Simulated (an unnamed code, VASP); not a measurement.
**One calculation of KCdCO3F, two programs**

```
K Cd C O F
1.0
     5.04193    0.00000    0.00000
    -2.52096    4.36644    0.00000
     0.00000    0.00000    4.42406
K Cd C O F
1 1 1 3 1
Direct
  0.00000 0.00000 0.00000
  0.66667 0.33333 0.50000
  0.33333 0.66667 0.50000
  0.18641 0.37283 0.50000
  0.18641 0.81359 0.50000
  0.62717 0.81359 0.50000
  0.66667 0.33333 0.00000
```

Alike in both runs: task single point; functional PBE; k mesh 6 × 6 × 6; non-collinear spin, spin-orbit coupling.

```csv
,VASP,unnamed code
version,VASP 6.6.1,unnamed code
potentials or method,"VASP PAW PBE potentials, release 64 (K_sv, Cd, C, O, F)","plane waves, PAW"
plane-wave cutoff (eV),520,420
occupations,"gaussian, width 0.01 eV",fixed
valence electrons in the cell,50,58
```

VASP gave:

* pressure (GPa): 4.9
* traceless stress, the component that is largest in VASP (GPa): -1.50
* rms of the force components (eV/Å): 0.274

**Question.** Which values does the unnamed code return?

**Answer.** Pressure (GPa): 4.0; traceless stress, the component that is largest in VASP (GPa): -1.07; rms of the force components (eV/Å): 0.172.

Atom by atom the forces differ by 0.102 eV/Å (rms over components). VASP's potentials hold 50 valence electrons a cell and the unnamed code's 58, so a difference there can come from the potentials and not from the codes.

Cost of the runs:

- unnamed code: 24 s of wall time on 4 threads of an Arm Neoverse V1, started by `dft run input.yaml --threads 4 --pin off --max-ram 9216MiB --backend cpu --events-out ev --progress --plain --runs-dir out`.

Each run was timed once on a shared host, so it is rough. A run may also have computed things that aren't shown. The unnamed code was a development build.
